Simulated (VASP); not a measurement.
# MnS in VASP: further runs, part 3 of 3

VASP 6.6.1. Earlier steps stand in the parts before.

**5. Single point, LDA, collinear spin, ferromagnetic start**

This run uses another cell than the first one, of 13.62 Å³/atom, 1.087 times its volume.

INCAR reads:

```
SYSTEM = MnS
PREC = Accurate ; ENCUT = 520
EDIFF = 1E-6 ; ISMEAR = -1
SIGMA = 0.05 ; LREAL = .False.
LASPH = .True. ; NELM = 150
ALGO = Normal ; ISIF = 2
LWAVE = .False. ; LCHARG = .False.
ISPIN = 2 ; MAGMOM = 4 0
LORBIT = 11 ; LMAXMIX = 4
GGA = CA ; NBANDS = 20
```

KPOINTS reads:

```
regular mesh
0
Gamma
  7 7 7
  0 0 0
```

POSCAR reads:

```
MnS
1.0
    1.6886553926      0.9749456455      2.7575174163
   -1.6886553926      0.9749456455      2.7575174163
    0.0000000000     -1.9498912910      2.7575174163
Mn S
1 1
Direct
    0.0000000000      0.0000000000      0.0000000000
    0.5000000000      0.5000000000      0.5000000000
```

Potentials or basis: VASP PAW LDA potentials, release 64 (Mn_pv, S).

Launch:

```bash
$ cat potpaw_LDA.64/Mn_pv/POTCAR potpaw_LDA.64/S/POTCAR > POTCAR
$ mpirun -np 1 vasp_std > vasp.out
```

OUTCAR:

```text
SYSTEM = MnS
   PREC = Accurate
   ENCUT = 520
   EDIFF = 1E-6
   ISMEAR = -1
   LREAL = .False.
   LASPH = .True.
   NELM = 150
   ISIF = 2
   ISPIN = 2
   LORBIT = 11
   GGA = CA

 ion  position               nearest neighbor table
   1  0.000  0.000  0.000-   2 2.39   2 2.39   2 2.39   2 2.39   2 2.39   2 2.39
   2  0.500  0.500  0.500-   1 2.39   1 2.39   1 2.39   1 2.39   1 2.39   1 2.39

  LATTYP: Found a trigonal (rhomboedric) cell.
 ALAT       =     3.3772738041
 COS(alpha) =     0.4999890500

  Lattice vectors:

 A1 = (   1.6886553926,   0.9749456455,   2.7575174163)
 A2 = (  -1.6886553926,   0.9749456455,   2.7575174163)
 A3 = (   0.0000000000,  -1.9498912910,   2.7575174163)

Analysis of symmetry for initial positions (statically):
=====================================================================
 Subroutine PRICEL returns:
 Original cell was already a primitive cell.

 Routine SETGRP: Setting up the symmetry group for a
 trigonal (rhombohedral) supercell.

 Subroutine GETGRP returns: Found 12 space group operations
 (whereof 12 operations were pure point group operations)
 out of a pool of 12 trial point group operations.

The static configuration has the point symmetry D_3d.

Analysis of symmetry for dynamics (positions and initial velocities):
=====================================================================
 Subroutine PRICEL returns:
 Original cell was already a primitive cell.

 Routine SETGRP: Setting up the symmetry group for a
 trigonal (rhombohedral) supercell.

 Subroutine GETGRP returns: Found 12 space group operations
 (whereof 12 operations were pure point group operations)
 out of a pool of 12 trial point group operations.

The dynamic configuration has the point symmetry D_3d.

Analysis of structural, dynamic, and magnetic symmetry:
=====================================================================
 Subroutine PRICEL returns:
 Original cell was already a primitive cell.

 Routine SETGRP: Setting up the symmetry group for a
[... 149 lines left out ...]
  ---------------------------------------------------
  free energy    TOTEN  =       -15.38773266 eV

  energy without entropy =      -15.37301900  energy(sigma->0) =      -15.38037583

 E-fermi :   9.4348     XC(G=0): -12.3004

 val. band max:        9.4048566588   @ k =   0.2857   0.1429   0.0000
 cond. band min:       9.4402854647   @ k =  -0.2857   0.4286   0.1429
 fundamental gap:      0.0354288058
 Fermi energy:         9.4348239938

 spin component 1

 k-point     1 :       0.0000    0.0000    0.0000
  band No.  band energies     occupation
      1     -39.8960      1.00000
      2     -39.8960      1.00000
      3     -39.8960      1.00000
      4      -6.8598      1.00000
      5       6.4126      1.00000
      6       6.4126      1.00000
[... 541 lines left out ...]
     19      27.5557      0.00000
     20      28.3094      0.00000

 [... further k-points ...]

 spin component 2

 k-point     1 :       0.0000    0.0000    0.0000
  band No.  band energies     occupation
      1     -36.8520      1.00000
      2     -36.8520      1.00000
      3     -36.8520      1.00000
      4      -6.6042      1.00000
      5       7.6831      1.00000
      6       7.6831      1.00000
[... 541 lines left out ...]
     19      28.1291      0.00000
     20      28.8827      0.00000

 [... further k-points ...]

------------------------ aborting loop because EDIFF is reached ----------------------------------------

  FORCE on cell =-STRESS in cart. coord.  units (eV):
  Direction    XX          YY          ZZ          XY          YZ          ZX
  --------------------------------------------------------------------------------------
  -------------------------------------------------------------------------------------
  Total       -0.0827301     -0.0827301     -0.0825114      0.0000000     -0.0000000      0.0000000
  in kB       -4.8661216     -4.8661216     -4.8532584      0.0000000     -0.0000000      0.0000000
  external PRESSURE =      -4.8618338 kB  Pullay stress =       0.0000000 kB

 VOLUME and BASIS-vectors are now :
 -----------------------------------------------------------------------------
  energy-cutoff  :      520.00
  volume of cell :       27.24
      direct lattice vectors                 reciprocal lattice vectors
     1.688655393  0.974945645  2.757517416     0.296093568  0.170949701  0.120881678
    -1.688655393  0.974945645  2.757517416    -0.296093568  0.170949701  0.120881678
     0.000000000 -1.949891291  2.757517416     0.000000000 -0.341899402  0.120881678

 POSITION                                       TOTAL-FORCE (eV/Angst)
 -----------------------------------------------------------------------------------
      0.00000      0.00000      0.00000        -0.000000      0.000000      0.000000
      0.00000      0.00000      4.13628         0.000000     -0.000000     -0.000000
 -----------------------------------------------------------------------------------
    total drift:                                0.000000      0.000000      0.000000

  FREE ENERGIE OF THE ION-ELECTRON SYSTEM (eV)
  ---------------------------------------------------
  free  energy   TOTEN  =       -15.3877326552 eV

  energy  without entropy=      -15.3730190028  energy(sigma->0) =      -15.38037583

 total charge

# of ion       s       p       d       tot
------------------------------------------
    1        0.275   6.249   5.167  11.691
    2        1.324   2.412   0.000   3.736
--------------------------------------------------
tot          1.599   8.661   5.167  15.427

 magnetization (x)

# of ion       s       p       d       tot
------------------------------------------
    1        0.048   0.033   3.060   3.141
    2        0.020   0.025   0.000   0.044
--------------------------------------------------
tot          0.068   0.057   3.060   3.185
```

OSZICAR:

```text
N       E                     dE             d eps       ncg     rms          rms(c)
DAV:   1     0.159156820383E+03    0.15916E+03   -0.10049E+04  3520   0.105E+03
DAV:   2    -0.867952873078E+01   -0.16784E+03   -0.15846E+03  3672   0.302E+02
DAV:   3    -0.164477476415E+02   -0.77682E+01   -0.76611E+01  4032   0.699E+01
DAV:   4    -0.165317338172E+02   -0.83986E-01   -0.83928E-01  3948   0.736E+00
DAV:   5    -0.165327528292E+02   -0.10190E-02   -0.10190E-02  4020   0.852E-01    0.155E+01
DAV:   6    -0.158590857035E+02    0.67367E+00   -0.57250E+00  3844   0.327E+01    0.112E+01
DAV:   7    -0.154091663715E+02    0.44992E+00   -0.14102E+00  3856   0.183E+01    0.613E+00
DAV:   8    -0.153893232639E+02    0.19843E-01   -0.35959E-02  3976   0.185E+00    0.339E+00
DAV:   9    -0.153881060312E+02    0.12172E-02   -0.71080E-03  4660   0.801E-01    0.565E-01
DAV:  10    -0.153877033594E+02    0.40267E-03   -0.32134E-03  3836   0.635E-01    0.191E-01
DAV:  11    -0.153877282511E+02   -0.24892E-04   -0.13121E-04  4352   0.110E-01    0.918E-02
DAV:  12    -0.153877308224E+02   -0.25713E-05   -0.34830E-05  3988   0.403E-02    0.354E-02
DAV:  13    -0.153877321230E+02   -0.13005E-05   -0.38687E-06  3484   0.222E-02    0.157E-02
DAV:  14    -0.153877326552E+02   -0.53225E-06   -0.16196E-06  2916   0.121E-02
   1 F= -.15387733E+02 E0= -.15380376E+02  d E =-.147137E-01  mag=     3.3717
```

Wall time 38 s (1 thread of Intel Xeon Platinum 8488C (Sapphire Rapids), shared host); peak memory 0.17 GiB.

Results:

* Free energy: -15.3877 eV
* Pressure: -0.5 GPa
* Net moment: 3.37 μB per cell
* Site moments: Mn +3.14; S +0.04 μB
* Valence electrons inside the program's atomic spheres: Mn 11.69; S 3.74

Levels at points of the mesh, in eV from the Fermi level:
Spin up:
```csv
k point,band 8,band 9,band 10,band 11,band 12,band 13,band 14,band 15
"(0.00, 0.00, 0.00)",-2.88,-2.88,-1.95,-1.95,-1.95,4.29,9.61,9.61
```
Spin down:
```tsv
k point	band 4	band 5	band 6	band 7	band 8	band 9	band 10	band 11	band 12	band 13
(0.00, 0.00, 0.00)	-16.04	-1.75	-1.75	-1.75	-0.75	-0.75	-0.75	-0.63	-0.63	4.81
```

Caveat: a cell with one magnetic atom can't hold antiferromagnetic order, which such compounds often take; semilocal functionals often make such compounds metallic where correlation or magnetic order opens a gap, which also shifts bond lengths.

**6. Single point, PBE**

This run uses another cell than the first one, of 17.23 Å³/atom, 1.376 times its volume.

INCAR reads:

```
SYSTEM = MnS
ALGO     = Normal         ! electronic algorithm
EDIFF    = 1E-7           ! SCF threshold, eV
ENCUT    = 520            ! plane-wave cutoff, eV
GGA      = PE             ! functional
ISIF     = 2              ! what is computed and relaxed
ISMEAR   = -1             ! smearing method
LASPH    = .True.         ! aspherical terms in the spheres
LCHARG   = .True.         ! write CHGCAR
LELF     = .True.         ! ELF
LREAL    = .False.        ! projectors in reciprocal space
LVHAR    = .True.       
LWAVE    = .False.        ! write WAVECAR
NBANDS   = 16             ! bands
NELM     = 60             ! most SCF steps
PREC     = Accurate       ! precision mode
SIGMA    = 0.05           ! smearing width, eV
```

KPOINTS reads:

```
k-points
0
Gamma
  9 9 9
  0 0 0
```

POSCAR reads:

```
MnS
1.0
    1.8299960138      1.0565486912      2.9709202777
   -1.8299960138      1.0565486912      2.9709202777
    0.0000000000     -2.1130973823      2.9709202777
Mn S
1 1
Direct
    0.0000000000      0.0000000000      0.0000000000
    0.5000000000      0.5000000000      0.5000000000
```

Potentials or basis: VASP PAW PBE potentials, release 64 (Mn_pv, S).

Launch:

```bash
$ cat potpaw_PBE.64/Mn_pv/POTCAR potpaw_PBE.64/S/POTCAR > POTCAR
$ mpirun -np 1 vasp_std > vasp.out
```

OUTCAR:

```text
SYSTEM = MnS
   EDIFF = 1E-7
   ENCUT = 520
   GGA = PE
   ISIF = 2
   ISMEAR = -1
   LASPH = .True.
   LREAL = .False.
   NELM = 60
   PREC = Accurate

 ion  position               nearest neighbor table
   1  0.000  0.000  0.000-   2 2.58   2 2.58   2 2.58   2 2.58   2 2.58   2 2.58
   2  0.500  0.500  0.500-   1 2.58   1 2.58   1 2.58   1 2.58   1 2.58   1 2.58

  LATTYP: Found a trigonal (rhomboedric) cell.
 ALAT       =     3.6457575130
 COS(alpha) =     0.4960879726

  Lattice vectors:

[... 642 lines left out ...]
------------------------ aborting loop because EDIFF is reached ----------------------------------------

  FORCE on cell =-STRESS in cart. coord.  units (eV):
  Direction    XX          YY          ZZ          XY          YZ          ZX
  --------------------------------------------------------------------------------------
  -------------------------------------------------------------------------------------
  Total       -4.8678450     -4.8678450     -4.8757027      0.0000000     -0.0000000      0.0000000
  in kB     -226.2900252   -226.2900252   -226.6553079      0.0000000     -0.0000000      0.0000000
  external PRESSURE =    -226.4117861 kB  Pullay stress =       0.0000000 kB

 VOLUME and BASIS-vectors are now :
 -----------------------------------------------------------------------------
  energy-cutoff  :      520.00
  volume of cell :       34.47
      direct lattice vectors                 reciprocal lattice vectors
     1.829996014  1.056548691  2.970920278     0.273224639  0.157746319  0.112198680
    -1.829996014  1.056548691  2.970920278    -0.273224639  0.157746319  0.112198680
     0.000000000 -2.113097382  2.970920278     0.000000000 -0.315492638  0.112198680

 POSITION                                       TOTAL-FORCE (eV/Angst)
 -----------------------------------------------------------------------------------
      0.00000      0.00000      0.00000         0.000000      0.000000      0.000000
      0.00000      0.00000      4.45638        -0.000000     -0.000000      0.000000
 -----------------------------------------------------------------------------------
    total drift:                                0.000000      0.000000      0.000000

  FREE ENERGIE OF THE ION-ELECTRON SYSTEM (eV)
  ---------------------------------------------------
  free  energy   TOTEN  =       -12.0568446713 eV

  energy  without entropy=      -11.9772787521  energy(sigma->0) =      -12.01706171
```

stdout:

```text
POSCAR found type information on POSCAR MnS
 POSCAR found :  2 types and       2 ions
 scaLAPACK will be used
 LDA part: xc-table for (Slater+PW92), standard interpolation
 POSCAR, INCAR and KPOINTS ok, starting setup
 FFT: planning ... GRIDC
 FFT: planning ... GRID_SOFT
 FFT: planning ... GRID
 WAVECAR not read
 entering main loop
```

Wall time 21 s (1 thread of Intel Xeon 6975P-C (Granite Rapids), shared host); peak memory 0.18 GiB.

Results:

```
Free energy : -12.0568 eV
Pressure    : -22.6 GPa
```

Caveat: the run has no spin polarisation; semilocal functionals often make such compounds metallic where correlation or magnetic order opens a gap, which also shifts bond lengths. With open d or f shells a metallic result of PBE can be an artefact of self-interaction; +U or a hybrid may open a gap.

**7. The runs side by side**

```tsv
level	potentials or basis	spin	cell	k mesh	gap on the mesh (eV)	pressure (GPa)	moment (μB)
LDA	VASP PAW LDA potentials, release 64 (Mn_pv, S)	collinear, ferromagnetic start	a = 3.284 Å, angles 60.0°, 2 atoms	7 × 7 × 7	none	9.3	3.02
LDA	VASP PAW LDA potentials, release 64 (Mn_pv, S)	collinear, ferromagnetic start	a = 3.321 Å, angles 60.0°, 2 atoms	7 × 7 × 7	none	4.2	3.12
LDA	VASP PAW LDA potentials, release 64 (Mn_pv, S)	collinear, ferromagnetic start	a = 3.359 Å, angles 60.0°, 2 atoms	7 × 7 × 7	none	0.5	3.28
LDA	VASP PAW LDA potentials, release 64 (Mn_pv, S)	collinear, ferromagnetic start	a = 3.377 Å, angles 60.0°, 2 atoms	7 × 7 × 7	none	-0.5	3.37
PBE	VASP PAW PBE potentials, release 64 (Mn_pv, S)	off	a = 3.646 Å, angles 60.3°, 2 atoms	9 × 9 × 9	none	-22.6	-
```

Alike in all rows: task single point; cutoff (eV) 520; smearing fermi-dirac 0.05 eV.

Caveats: semilocal functionals often make such compounds metallic where correlation or magnetic order opens a gap, which also shifts bond lengths; a cell with one magnetic atom can't hold antiferromagnetic order, which such compounds often take (some runs).

Absolute energies hang on the potentials; compare differences alone.
